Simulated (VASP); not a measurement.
Wanted: the native input for a VASP 6.6.1 run.

* Task: single point
* Functional: PBE
* Potentials or basis: VASP PAW PBE potentials, release 64 (Al, Co, Ni)
* Cutoff: 520 eV
* k mesh: 8 × 4 × 4
* Occupations: gaussian, width 0.2 eV
* Spin: no spin polarisation
* Dipole correction: no
* Further INCAR settings: ALGO = Fast; EDIFF = 1e-07; NBANDS = 50

The structure of Al3CoNi2 lies in POSCAR:

```
Al3CoNi2
1.0
   -0.0001469004     -2.8593652545      0.0000058565
   -5.7186865835     -0.0003044546     -0.0000386530
    0.0004369846     -0.0003241001     -8.7723156080
Al Co Ni
6 2 4
Direct
    0.5000322762      0.7499881501      0.9999769946
    0.4999982028      0.2500580228      0.9999954769
    0.4999457266      0.7500061110      0.6635700356
    0.5000706336      0.2499962400      0.6635169593
    0.5000680853      0.7499914211      0.3364482188
    0.5000167287      0.2499901310      0.3364476347
    0.9999832961      0.5000081855      0.4999889562
   -0.0000117700     -0.0000179633      0.5000138461
    1.0000075945      1.0000203270      0.1684811619
    0.9999782408      0.4999880689      0.1685136464
   -0.0000442439      1.0000287876      0.8315714159
    0.9999552292      0.4999425182      0.8314756540
```

One way to write it, as run:

INCAR

```
ALGO = Fast
EDIFF = 1E-7
ENCUT = 520
GGA = PE
ISIF = 2
ISMEAR = 0
LASPH = True
LCHARG = True
LELF = True
LREAL = False
LVHAR = True
LWAVE = False
NBANDS = 50
NELM = 100
PREC = Accurate
SIGMA = 0.2
```

KPOINTS

```
k-points
0
Gamma
  8 4 4
```

Potentials or basis: VASP PAW PBE potentials, release 64 (Al, Co, Ni).

Launch:

```console
$ cat potpaw_PBE.64/Al/POTCAR potpaw_PBE.64/Co/POTCAR potpaw_PBE.64/Ni/POTCAR > POTCAR
$ mpirun -np 1 vasp_std > vasp.out
```

Results of the run:

```json
{
 "Pressure": "0.0 GPa",
 "Largest force": "0.004 eV/Å",
 "Band gap on the k mesh": "zero (bands 38 and 39 overlap by 1.59 eV)"
}
```

Caveat: the run has no spin polarisation.

It took 7.2 min on 1 thread of Intel(R) Xeon(R) Platinum 8559C (Emerald Rapids), with other jobs on the host, peak memory 0.54 GiB.
